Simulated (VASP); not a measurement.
Crystal: TiSi6Mo.

```xyz
8
Lattice="0.0000 3.9098 3.9098 3.9098 0.0000 3.9098 3.9098 3.9098 0.0000" Properties=species:S:1:pos:R:3 pbc="T T T"
Ti    0.0000    0.0000    0.0000
Si    0.0000    1.9549    1.9549
Si    3.9098    1.9549    1.9549
Si    1.9549    0.0000    1.9549
Si    1.9549    3.9098    1.9549
Si    1.9549    1.9549    0.0000
Si    1.9549    1.9549    3.9098
Mo    3.9098    3.9098    3.9098
```

The cell was generated, and may not be a known phase.

```yaml
Program: VASP 6.6.1
Task: relaxation of cell and atoms
Functional: PBE
Potentials_or_basis: VASP PAW PBE potentials, release 64 (Ti_sv, Si, Mo_sv)
Cutoff: 500 eV
k_mesh: 4 × 4 × 4
Occupations: gaussian, width 0.2 eV
Spin: no spin polarisation
```

At the start: pressure -6.7 GPa; volume 14.94 Å³/atom.

Problem. Where does the relaxation end?

Solution. Over 3 steps the energy falls by 18.1 meV/atom and the volume is 14.13 Å³/atom (-5.5 %); space group Fm-3m (No. 225, to 0.1 Å) before and after.

Step by step:
```
step  energy change (eV)  largest force (eV/Å)  pressure (GPa)  volume (Å³)
   1              0.0000                0.0000           -6.74       119.54
   2             -0.0803                0.0000            5.29       108.99
   3             -0.1446                0.0000           -0.02       113.02
```

Final structure:
```yaml
crystal:
  lattice:
    - [0.00000, 3.83743, 3.83743]
    - [3.83743, 0.00000, 3.83743]
    - [3.83743, 3.83743, 0.00000]
  atoms:
    - { symbol: Ti, position: [0.00000, 0.00000, 0.00000] }
    - { symbol: Si, position: [0.50000, 0.00000, 0.00000] }
    - { symbol: Si, position: [0.00000, 0.50000, 0.50000] }
    - { symbol: Si, position: [0.00000, 0.50000, 0.00000] }
    - { symbol: Si, position: [0.50000, 0.00000, 0.50000] }
    - { symbol: Si, position: [0.00000, 0.00000, 0.50000] }
    - { symbol: Si, position: [0.50000, 0.50000, 0.00000] }
    - { symbol: Mo, position: [0.50000, 0.50000, 0.50000] }
```

The PBE cell relaxation behind this (8 atoms in its input) took 2.7 min of wall time on one MPI rank of Intel Xeon 8481C. Command: `mpirun -np 1 vasp_std > vasp.out`. The host was shared with other jobs, which can slow a run.
